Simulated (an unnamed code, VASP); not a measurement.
# W2Cl: VASP beside the unnamed code

```
W Cl
1.0
     0.00000    3.82993    3.82993
     3.82993    0.00000    3.82993
     3.82993    3.82993    0.00000
W Cl
4 2
Direct
  0.12500 0.12500 0.12500
  0.62500 0.12500 0.12500
  0.12500 0.12500 0.62500
  0.12500 0.62500 0.12500
  0.50000 0.50000 0.50000
  0.75000 0.75000 0.75000
```

Alike in both runs: task relaxation of cell and atoms; functional PBE; k mesh 8 × 8 × 8; occupations gaussian, width 0.1 eV; no spin polarisation.

|  | VASP | unnamed code |
| --- | --- | --- |
| version | VASP 6.6.1 | unnamed code |
| potentials or method | VASP PAW PBE potentials, release 64 (W_sv, Cl) | scalar-relativistic, plane waves, PAW |
| plane-wave cutoff (eV) | 600 | 420 |
| valence electrons in the cell | 70 | 70 |

The unnamed code gave:

```
gap on the k mesh at the Fermi level, each at its own relaxed structure (eV)  : none
relaxed volume (Å³/atom)                                                      : 18.76
relaxed length of the cell vector where the two differ most in proportion (Å) : 5.420
```

Q: Which values does VASP return?

A: gap on the k mesh at the Fermi level, each at its own relaxed structure (eV): none; relaxed volume (Å³/atom): 18.81; relaxed length of the cell vector where the two differ most in proportion (Å): 5.425.

A gap of «none» marks a metal or a gap that the smearing closes.

Neither program's run includes spin-orbit coupling.

Run times:

|  | VASP | unnamed code |
| --- | --- | --- |
| wall time | not given | 11 s |
| run on | 1 core | 1 thread |
| processor | Intel Xeon 6975P-C (Granite Rapids) | AMD EPYC 9R45 (Zen 5) |
| launch command | `mpirun -np 1 vasp_std > vasp.out` | `dft run input.yaml --threads 1 --pin off --max-ram 2560MiB --backend cpu --events-out ev --progress --plain --runs-dir out` |

Each time is that of a single run on a shared host, so it is rough. The unnamed code's time covers its whole relaxation, of 4 steps. The unnamed code was a development build.
